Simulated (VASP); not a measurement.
A run of VASP 6.6.1 is set up as follows.

INCAR

```
SYSTEM = Ta3HN3
PREC = Accurate ; ENCUT = 520
EDIFF = 1E-7 ; ISMEAR = 0
SIGMA = 0.1 ; LREAL = .FALSE.
LASPH = .TRUE. ; NELM = 150
ALGO = Normal ; ISIF = 2
LWAVE = .FALSE. ; LCHARG = .TRUE.
ISPIN = 2 ; MAGMOM = 0 0 0 0 0 0 1
LORBIT = 11 ; LMAXMIX = 4
LDIPOL = .TRUE. ; IDIPOL = 3
DIPOL = 0.5 0.5 0.308 ; GGA = PE
LELF = .TRUE. ; LVHAR = .TRUE.
LVACPOTAV = .TRUE. ; NBANDS = 38
```

File KPOINTS:

```
regular mesh
0
G
  9 9 1
  0 0 0
```

Contents of POSCAR:

```
Ta3HN3
1.0
    3.1228193035      0.0000000000      0.0000000000
    0.0000000000      3.1228193035      0.0000000000
    0.0000000000      0.0000000000     21.5908392430
Ta N H
3 3 1
Direct
    0.0000000000      0.0000000000      0.1852637572
    0.5000000000      0.5000000000      0.2890369107
    0.0000000000      0.0000000000      0.3832407719
    0.5000000000      0.5000000000      0.1852637572
    0.0000000000      0.0000000000      0.2843927699
    0.5000000000      0.5000000000      0.3978927890
    0.7500000000      0.7500000000      0.4335560623
```

Potentials or basis: VASP PAW PBE potentials, release 64 (Ta_pv, N, H).

The run is started by

```sh
$ cat potpaw_PBE.64/Ta_pv/POTCAR potpaw_PBE.64/N/POTCAR potpaw_PBE.64/H/POTCAR > POTCAR
$ mpirun -np 1 vasp_std > vasp.out
```

(1) Predict the net moment.

(2) What does it give for the largest force?

## Answers

(1) 0.00 μB per cell.

(2) 5.391 eV/Å.

Time and hardware: the PBE single point behind this (7 atoms in its input) took 18 min of wall time on one MPI rank of AMD EPYC (Zen 4). The host was shared with other jobs.
